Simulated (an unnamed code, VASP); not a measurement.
**Two plane-wave programs on TiH3Br**

INCAR

```
SYSTEM = TiH3Br
PREC = Accurate
ENCUT = 600
EDIFF = 1E-6
ISMEAR = 0
SIGMA = 0.1
LREAL = .FALSE.
LASPH = .TRUE.
NELM = 80
ALGO = Normal
ISIF = 3
LWAVE = .FALSE.
LCHARG = .FALSE.
GGA = PE
IBRION = 2
NSW = 90
EDIFFG = -0.04
```

The input KPOINTS:

```
regular mesh
0
G
  6 6 4
  0 0 0
```

Contents of POSCAR:

```
TiH3Br
1.0
    3.3287957040      0.0000000000      0.0000000000
    0.0000000000      3.3287957040      0.0000000000
    0.0000000000      0.0000000000      5.5650062472
Ti H Br
1 3 1
Direct
    0.5000000000      0.5000000000      0.7169083253
    0.0000000000      0.5000000000      0.5441993292
    0.5000000000      0.0000000000      0.5441993292
    0.5000000000      0.5000000000      0.0173905492
    0.0000000000      0.0000000000      0.9499024870
```

Input for the unnamed code:

```yaml
crystal:
  lattice:
    - [3.328795704, 0.0, 0.0]
    - [0.0, 3.328795704, 0.0]
    - [0.0, 0.0, 5.5650062472]
  atoms:
    - { symbol: Ti, position: [0.5, 0.5, 0.7169083253] }
    - { symbol: H, position: [0.0, 0.5, 0.5441993292] }
    - { symbol: H, position: [0.5, 0.0, 0.5441993292] }
    - { symbol: H, position: [0.5, 0.5, 0.0173905492] }
    - { symbol: Br, position: [0.0, 0.0, 0.949902487] }
basis:
  ecutwfc: 420
kpoints:
  mp_grid: { grid: [6, 6, 4] }
hamiltonian:
  xc: pbe
scf:
  occupations: { method: gaussian, width: 0.1 }
  lower_state_search: "off"
output:
  forces: true
  stress: true
  eigenvalues: true
relax:
  adjacent_minimum: "off"
  f_tol: 0.04
  max_steps: 70
  cell: { stress_tol: 0.4 }
```

Change from the starting cell: species swapped into the PrBPt3 type (P4mm, No. 99).

Alike in both runs: task relaxation of cell and atoms; functional PBE; k mesh 6 × 6 × 4; occupations gaussian, width 0.1 eV; no spin polarisation.

|  | VASP | unnamed code |
| --- | --- | --- |
| version | VASP 6.6.1 | unnamed code |
| potentials or method | VASP PAW PBE potentials, release 64 (Ti_sv, H, Br) | scalar-relativistic, plane waves, PAW |
| plane-wave cutoff (eV) | 600 | 420 |
| valence electrons in the cell | 22 | 22 |

```tsv
	VASP	unnamed code	unnamed code less VASP
gap on the k mesh at the Fermi level, each at its own relaxed structure (eV)	1.58	1.58	+0.006
relaxed volume (Å³/atom)	12.33	12.33	0.000
relaxed length of the cell vector where the two differ most in proportion (Å)	3.329	3.329	0.0000
```

Noted on VASP's run: the relaxation stopped at its first step, so nothing moved.

Time and hardware:

|  | unnamed code | VASP |
| --- | --- | --- |
| wall time | 5.1 s | not given |
| run on | 1 thread | 1 core |
| processor | Intel Xeon Platinum 8488C (Sapphire Rapids) | Intel Xeon Platinum 8488C (Sapphire Rapids) |
| launch command | `dft run input.yaml --threads 1 --pin off --max-ram 2560MiB --backend cpu --events-out ev --progress --plain --runs-dir out` | `mpirun -np 1 vasp_std > vasp.out` |

Each run was timed once on a host shared with other jobs, which can slow it. The unnamed code's time covers its whole relaxation, of 2 steps. The unnamed code was a development build.
